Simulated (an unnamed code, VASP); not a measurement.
Two plane-wave programs on RbPd

```
Rb Pd
1.0
     5.13691    0.00000   -0.73226
     0.00000    4.74803    0.00000
    -1.65592    0.00000    6.06143
Rb Pd
2 2
Direct
  0.14301 0.25000 0.78993
  0.85699 0.75000 0.21007
  0.45890 0.25000 0.41474
  0.54110 0.75000 0.58526
```

Change from the starting cell: the structure that the rattled cell fell into.

Alike in both runs: functional PBE; k mesh 4 × 4 × 4; occupations gaussian, width 0.1 eV; no spin polarisation.

The unnamed code relaxed the structure, and its values are those at the end. VASP's run is a single point on that final structure, the one shown.

|  | VASP | unnamed code |
| --- | --- | --- |
| version | VASP 6.6.1 | unnamed code |
| potentials or method | VASP PAW PBE potentials, release 64 (Rb_sv, Pd), cutoff 500 eV | scalar-relativistic, plane waves, PAW |
| valence electrons in the cell | 38 | 54 |

The unnamed code gave:

```
gap on the k mesh at the Fermi level (eV) : none
pressure (GPa)                            : 0.1
rms of the force components (eV/Å)        : 0.012
```

Q: What did VASP give for the same quantities?

A: gap on the k mesh at the Fermi level (eV): none; pressure (GPa): 0.1; rms of the force components (eV/Å): 0.007.

A gap of «none» marks a metal or a gap that the smearing closes. With one functional, cell and mesh, what is left measures potentials, basis and numerics. VASP's potentials hold 38 valence electrons a cell and the unnamed code's 54, so a difference there can come from the potentials and not from the codes.

Cost of the runs:

- unnamed code: 96 s of wall time on 1 thread of an Arm Neoverse V1, started by `dft run input.yaml --threads 1 --pin off --max-ram 2048MiB --backend cpu --events-out ev --progress --plain --runs-dir out`.

Each run was timed once on a host shared with other jobs, which can slow it. The unnamed code's time covers its whole relaxation, of 10 steps. The unnamed code was a development build.
